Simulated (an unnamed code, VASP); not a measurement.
**Sn: VASP beside the unnamed code**

```
Sn
1.0
     4.61049    0.00000    0.00000
    -2.30524    3.99280    0.00000
     0.00000    0.00000    7.58028
Sn
4
Cartesian
  2.3052 1.3309 0.4751
  0.0000 2.6619 4.2652
  2.3052 1.3309 3.3151
  0.0000 2.6619 7.1052
```

Alike in both runs: task relaxation of cell and atoms; functional PBEsol; k mesh 12 × 12 × 6; occupations gaussian, width 0.1 eV; no spin polarisation.

|  | VASP | unnamed code |
| --- | --- | --- |
| version | VASP 6.6.1 | unnamed code |
| potentials or method | VASP PAW PBE potentials, release 64 (Sn_d) | scalar-relativistic, plane waves, PAW |
| plane-wave cutoff (eV) | 600 | 420 |
| valence electrons in the cell | 56 | 56 |

|  | VASP | unnamed code | unnamed code less VASP |
| --- | --- | --- | --- |
| gap on the k mesh at the Fermi level, each at its own relaxed structure (eV) | none | none | - |
| relaxed volume (Å³/atom) | 34.89 | 34.89 | 0.000 |
| relaxed length of the cell vector where the two differ most in proportion (Å) | 4.610 | 4.610 | 0.0000 |

VASP's potentials were made for PBE, not for PBEsol. A gap of «none» marks a metal or a gap that the smearing closes.

Noted on VASP's run: the relaxation stopped at its first step, so nothing moved.

Cost of the runs:

- unnamed code: 22 s of wall time on 1 thread of an Intel Xeon 6975P-C (Granite Rapids), started by `dft run input.yaml --threads 1 --pin off --max-ram 2560MiB --backend cpu --events-out ev --progress --plain --runs-dir out`.

Each time is that of a single run on a host shared with other jobs, which can slow it. The unnamed code's time covers its whole relaxation, of 2 steps. The unnamed code was a development build.
